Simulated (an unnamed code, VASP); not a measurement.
**GaN in VASP and in the unnamed code**

```
CELL_PARAMETERS angstrom
2.98662 0.00000 0.00000
-1.49331 2.58649 0.00000
0.00000 0.00000 2.68075
ATOMIC_POSITIONS crystal
Ga 0.66667 0.33333 0.00000
N 0.33333 0.66667 0.50000
```

Alike in both runs: functional PBE; k mesh 12 × 12 × 8; occupations gaussian, width 0.1 eV; no spin polarisation.

The unnamed code relaxed the structure, and its values are those at the end. VASP's run is a single point on that final structure, the one shown.

|  | VASP | unnamed code |
| --- | --- | --- |
| version | VASP 6.6.1 | unnamed code |
| potentials or method | VASP PAW PBE potentials, release 64 (Ga_d, N), cutoff 520 eV | scalar-relativistic, plane waves, PAW |
| valence electrons in the cell | 18 | 18 |

The unnamed code gave:

```
gap on the k mesh at the Fermi level (eV) : none
pressure (GPa)                            : -0.2
```

Task: Estimate VASP's values.

Result: gap on the k mesh at the Fermi level (eV): none; pressure (GPa): 0.4.

A gap of «none» marks a metal or a gap that the smearing closes. With one functional, cell and mesh, what is left measures potentials, basis and numerics.

How long it took:

|  | VASP | unnamed code |
| --- | --- | --- |
| wall time | not given | 60 s |
| run on | 1 core | 1 thread |
| processor | Intel Xeon Platinum 8488C (Sapphire Rapids) | Intel Xeon at 2.5 GHz (Skylake/Cascade Lake) |
| launch command | `mpirun -np 1 vasp_std > vasp.out` | `dft run input.yaml --threads 1 --pin off --max-ram 2560MiB --backend cpu --events-out ev --progress --plain --runs-dir out` |

Each run was timed once on a shared host, so it is rough. The unnamed code's time covers its whole relaxation, of 11 steps. The unnamed code was a development build.
